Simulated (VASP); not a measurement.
**LaY3O6: single point with r2SCAN**

The system is LaY3O6.

```
CELL_PARAMETERS angstrom
3.74350 0.00000 0.00000
-1.87175 3.24197 0.00000
0.00000 0.00000 11.93893
ATOMIC_POSITIONS crystal
La 0.33333 0.66667 0.11966
Y 0.66667 0.33333 0.37982
Y 0.66667 0.33333 0.86352
Y 0.33333 0.66667 0.62192
O 0.66667 0.33333 0.18712
O 0.66667 0.33333 0.67440
O 0.33333 0.66667 0.33587
O 0.33333 0.66667 0.81890
O 0.00000 0.00000 0.99216
O 0.00000 0.00000 0.50664
```

```yaml
Program: VASP 6.6.1
Task: single point
Functional: r2SCAN
Potentials_or_basis: VASP PAW PBE potentials, release 64 (La, Y_sv, O)
Cutoff: 660 eV
k_mesh: 6 × 6 × 2
Occupations: gaussian, width 0.02 eV
Spin: no spin polarisation
```

The pressure is -2.4 GPa, the largest force is 0.040 eV/Å and the band gap on the k mesh is 4.48 eV (least direct gap 4.80 eV).

Forces on the atoms (eV/Å):
```
La   0.000  0.000  0.040
Y    0.000  0.000  0.021
Y    0.000  0.000  0.017
Y    0.000  0.000  0.009
O    0.000  0.000 -0.020
O    0.000  0.000 -0.021
O    0.000  0.000 -0.004
O    0.000  0.000 -0.005
O    0.000  0.000 -0.032
O    0.000  0.000 -0.005
```

Stress tensor (GPa, compression positive):
```
-2.42  0.00  0.00
 0.00 -2.42  0.00
 0.00  0.00 -2.32
```

Levels at points of the mesh, in eV from the valence-band top:
| k point | band 38 | band 39 | band 40 | band 41 | band 42 | band 43 |
| --- | --- | --- | --- | --- | --- | --- |
| (0.00, 0.00, 0.00) | -0.34 | -0.34 | 0.00 | 5.11 | 5.18 | 5.49 |
| (0.50, 0.00, 0.00) | -0.62 | -0.35 | -0.26 | 4.56 | 5.50 | 5.57 |
| (0.00, 0.00, 0.50) | -0.34 | -0.34 | -0.21 | 5.14 | 5.54 | 5.56 |
| (0.50, 0.00, 0.50) | -0.62 | -0.41 | -0.32 | 4.68 | 5.26 | 5.66 |

Run time: 22 min on 1 thread of Oxide Virtual Turin-like Processor (shared host), peak memory 0.4 GiB.

Caveat: the PAW data sets were made with another functional, which shifts forces and pressure a little; spin-orbit coupling is left out, which moves the levels of the heavy elements. A k mesh can miss the band edges.
